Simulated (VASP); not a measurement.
# AlFe (CsCl type) in VASP: notebook, part 2 of 2

VASP 6.6.1.

### 3 Single point, HSE06

This run uses another cell than the first one, of 12.29 Å³/atom.

POSCAR reads:

```
AlFe
1.0
    2.9077674890      0.0000000000      0.0000000000
    0.0000000000      2.9077674890      0.0000000000
    0.0000000000      0.0000000000      2.9077674890
Fe Al
1 1
Direct
    0.0000000000      0.0000000000      0.0000000000
    0.5000000000      0.5000000000      0.5000000000
```

INCAR.step1 reads:

```
ALGO     = Normal         # electronic algorithm
EDIFF    = 1E-5           # SCF threshold, eV
ENCUT    = 510            # plane-wave cutoff, eV
GGA      = PE             # functional
GGA_COMPAT= F            
ISIF     = 2              # what is computed and relaxed
ISMEAR   = -1             # smearing method
LASPH    = T              # aspherical terms in the spheres
LCHARG   = F              # write CHGCAR
LREAL    = F              # projectors in reciprocal space
LWAVE    = T              # write WAVECAR
NBANDS   = 16             # bands
NELM     = 120            # most SCF steps
PREC     = Accurate       # precision mode
SIGMA    = 0.1            # smearing width, eV
```

INCAR.step2 reads:

```
ALGO     = Normal         # electronic algorithm
EDIFF    = 1E-6           # SCF threshold, eV
ENCUT    = 510            # plane-wave cutoff, eV
GGA      = PE             # functional
GGA_COMPAT= F            
HFSCREEN = 0.2079         # screening, 1/A
ISIF     = 2              # what is computed and relaxed
ISMEAR   = -1             # smearing method
ISTART   = 1            
LASPH    = T              # aspherical terms in the spheres
LCHARG   = F              # write CHGCAR
LHFCALC  = T              # exact exchange
LREAL    = F              # projectors in reciprocal space
LWAVE    = F              # write WAVECAR
NBANDS   = 16             # bands
NELM     = 120            # most SCF steps
PREC     = Accurate       # precision mode
PRECFOCK = Normal       
SIGMA    = 0.1            # smearing width, eV
```

KPOINTS reads:

```
k-points
0
Gamma
  4 4 4
```

Potentials or basis: VASP PAW PBE potentials, release 64 (Fe_sv, Al).

Command:

```console
$ cat potpaw_PBE.64/Fe_sv/POTCAR potpaw_PBE.64/Al/POTCAR > POTCAR
$ cp INCAR.step1 INCAR
$ mpirun -np 1 vasp_std > vasp.out
$ cp INCAR.step2 INCAR
$ mpirun -np 1 vasp_std > vasp.out
```

OUTCAR:

```text
EDIFF = 1E-6
   ENCUT = 510
   GGA = PE
   HFSCREEN = 0.2079
   ISIF = 2
   ISMEAR = -1
   ISTART = 1
   LASPH = T
   LHFCALC = T
   LREAL = F
   NELM = 120
   PREC = Accurate
   PRECFOCK = Normal

 ion  position               nearest neighbor table
   1  0.000  0.000  0.000-   2 2.52   2 2.52   2 2.52   2 2.52   2 2.52   2 2.52   2 2.52   2 2.52

   2  0.500  0.500  0.500-   1 2.52   1 2.52   1 2.52   1 2.52   1 2.52   1 2.52   1 2.52   1 2.52

  LATTYP: Found a simple cubic cell.
 ALAT       =     2.9077674890

  Lattice vectors:

 A1 = (   2.9077674890,   0.0000000000,   0.0000000000)
 A2 = (   0.0000000000,   2.9077674890,   0.0000000000)
 A3 = (   0.0000000000,   0.0000000000,   2.9077674890)

Analysis of symmetry for initial positions (statically):
=====================================================================
 Subroutine PRICEL returns:
 Original cell was already a primitive cell.

 Routine SETGRP: Setting up the symmetry group for a
 simple cubic supercell.

 Subroutine GETGRP returns: Found 48 space group operations
 (whereof 48 operations were pure point group operations)
 out of a pool of 48 trial point group operations.

The static configuration has the point symmetry O_h .

Analysis of symmetry for dynamics (positions and initial velocities):
=====================================================================
 Subroutine PRICEL returns:
 Original cell was already a primitive cell.

 Routine SETGRP: Setting up the symmetry group for a
 simple cubic supercell.
[... 107 lines left out ...]
   IALGO  =     38    algorithm
   IMIX   =      1    mixing-type and parameters
     AMIX     =   0.40;   BMIX     =  1.00
     AMIX_MAG =   1.60;   BMIX_MAG =  1.00
  volume/ion in A,a.u.               =      12.29        82.96
  Fermi-wavevector in a.u.,A,eV,Ry     =   1.502334  2.838999 30.708431  2.257006
  Thomas-Fermi vector in A             =   2.613588
   LORBIT       =      0    0 simple, 1 ext, 2 COOP (PROOUT), +10 PAW based schemes
   GGA     = PE    functional components
   LHFCALC =     T    Hartree Fock is set to
   PRECFOCK=normal    Normal, Fast or Accurate (Low or Medium for compatibility)
   ENCUT4O =  -1.0   cutoff for four orbital integrals eV
   NKREDX  =     1    reduce k-point grid by
   NKREDY  =     1    reduce k-point grid by
   NKREDZ  =     1    reduce k-point grid by
   AEXX    =    0.2500 exact exchange contribution
   HFSCREEN=    0.2079 screening length (either q_TF or 0.3 A-1)
   HFSCREENC=   0.2079 screening length for correlation (either q_TF or 0.3 A-1)
   ENCUTFOCK=  -1.0 apply spherical cutoff to Coloumb kernel
   IVDW    =     0    specifies the selected vdW correction
   LEPSILON=     F    determine dielectric tensor
   LRPA    =     F    only Hartree local field effects (RPA)
 non-spin polarized calculation
  energy-cutoff  :      510.00
  volume of cell :       24.59
 maximum number of plane-waves:       660
 NGX is ok and might be reduce to    24
  NGX = 18; NGY = 18; NGZ = 18

 number of electron      18.9999970 magnetization

 Free energy of the ion-electron system (eV)
  ---------------------------------------------------
  ext. energy  EPLUGINS =         0.00000000
  ---------------------------------------------------
  free energy    TOTEN  =       -15.16219766 eV

  energy without entropy =      -15.12369686  energy(sigma->0) =      -15.14294726

 E-fermi :   9.8434     XC(G=0):  -9.9883

 val. band max:        9.7902662458   @ k =   0.2500   0.0000   0.0000
 cond. band min:       9.8824877286   @ k =   0.5000   0.0000   0.0000
 fundamental gap:      0.0922214828
 Fermi energy:         9.8434068887

 k-point     1 :       0.0000    0.0000    0.0000
  band No.  band energies     occupation
      1     -81.2566      2.00000
      2     -45.6809      2.00000
      3     -45.6809      2.00000
      4     -45.6809      2.00000
      5      -1.1735      2.00000
      6       7.8570      2.00000
[... 167 lines left out ...]
      3     -45.7518      2.00000
      4     -45.7518      2.00000
      5       6.0638      2.00000
      6       6.0638      2.00000
[... 8 lines left out ...]
     15      17.0202      0.00000
     16      17.0202      0.00000

------------------------ aborting loop because EDIFF is reached ----------------------------------------

  FORCE on cell =-STRESS in cart. coord.  units (eV):
  Direction    XX          YY          ZZ          XY          YZ          ZX
  --------------------------------------------------------------------------------------
  -------------------------------------------------------------------------------------
  Total       -2.7127566     -2.7127566     -2.7127566      0.0000000     -0.0000000      0.0000000
  in kB     -176.7837685   -176.7837685   -176.7837685      0.0000000     -0.0000000      0.0000000
  external PRESSURE =    -176.7837685 kB  Pullay stress =       0.0000000 kB

 VOLUME and BASIS-vectors are now :
 -----------------------------------------------------------------------------
  energy-cutoff  :      510.00
  volume of cell :       24.59
      direct lattice vectors                 reciprocal lattice vectors
     2.907767489  0.000000000  0.000000000     0.343906452  0.000000000  0.000000000
     0.000000000  2.907767489  0.000000000     0.000000000  0.343906452  0.000000000
     0.000000000  0.000000000  2.907767489     0.000000000  0.000000000  0.343906452

 POSITION                                       TOTAL-FORCE (eV/Angst)
 -----------------------------------------------------------------------------------
      0.00000      0.00000      0.00000         0.000000      0.000000      0.000000
      1.45388      1.45388      1.45388         0.000000      0.000000      0.000000
 -----------------------------------------------------------------------------------
    total drift:                               -0.000008     -0.000008     -0.000008

  FREE ENERGIE OF THE ION-ELECTRON SYSTEM (eV)
  ---------------------------------------------------
  free  energy   TOTEN  =       -15.1621976602 eV

  energy  without entropy=      -15.1236968621  energy(sigma->0) =      -15.14294726
```

OSZICAR.step1:

```text
N       E                     dE             d eps       ncg     rms          rms(c)
DAV:   1     0.205697329275E+03    0.20570E+03   -0.10498E+04   328   0.138E+03
DAV:   2    -0.584487535406E+01   -0.21154E+03   -0.20337E+03   328   0.464E+02
DAV:   3    -0.146007537405E+02   -0.87559E+01   -0.87123E+01   456   0.102E+02
DAV:   4    -0.147606524706E+02   -0.15990E+00   -0.15989E+00   328   0.161E+01
DAV:   5    -0.147668889467E+02   -0.62365E-02   -0.62363E-02   416   0.312E+00    0.146E+01
DAV:   6    -0.176527787446E+02   -0.28859E+01   -0.33192E+01   336   0.105E+02    0.279E+01
DAV:   7    -0.128145249119E+02    0.48383E+01   -0.14977E+01   336   0.700E+01    0.320E+00
DAV:   8    -0.128220333912E+02   -0.75085E-02   -0.17905E-01   336   0.327E+00    0.225E+00
DAV:   9    -0.128119498034E+02    0.10084E-01   -0.28782E-02   456   0.198E+00    0.407E-01
DAV:  10    -0.128111038708E+02    0.84593E-03   -0.18275E-03   384   0.792E-01    0.174E-01
DAV:  11    -0.128110772554E+02    0.26615E-04   -0.10009E-04   456   0.122E-01    0.713E-03
DAV:  12    -0.128110773822E+02   -0.12679E-06   -0.10287E-06   208   0.108E-02
   1 F= -.12811077E+02 E0= -.12779807E+02  d E =-.625399E-01
```

It took 6.6 min on 1 thread of AMD EPYC 7R43 (Zen 3), shared host; peak memory 0.21 GiB.

What came out:

* Free energy: -15.1622 eV
* Pressure: -17.7 GPa
* Band gap on the k mesh: zero (an odd number of electrons rules out a gap without spin polarisation)

Caveat: the k points lie up to 0.54 Å⁻¹ apart, too coarse for converged energies and pressures of a metal; the PAW data sets were made with another functional, which shifts forces and pressure a little; the run has no spin polarisation. Spin polarisation is off, so any magnetic state and its effect on volume and gap are missing.

The gap in the log of VASP goes by the Fermi energy; the results here count the filled bands.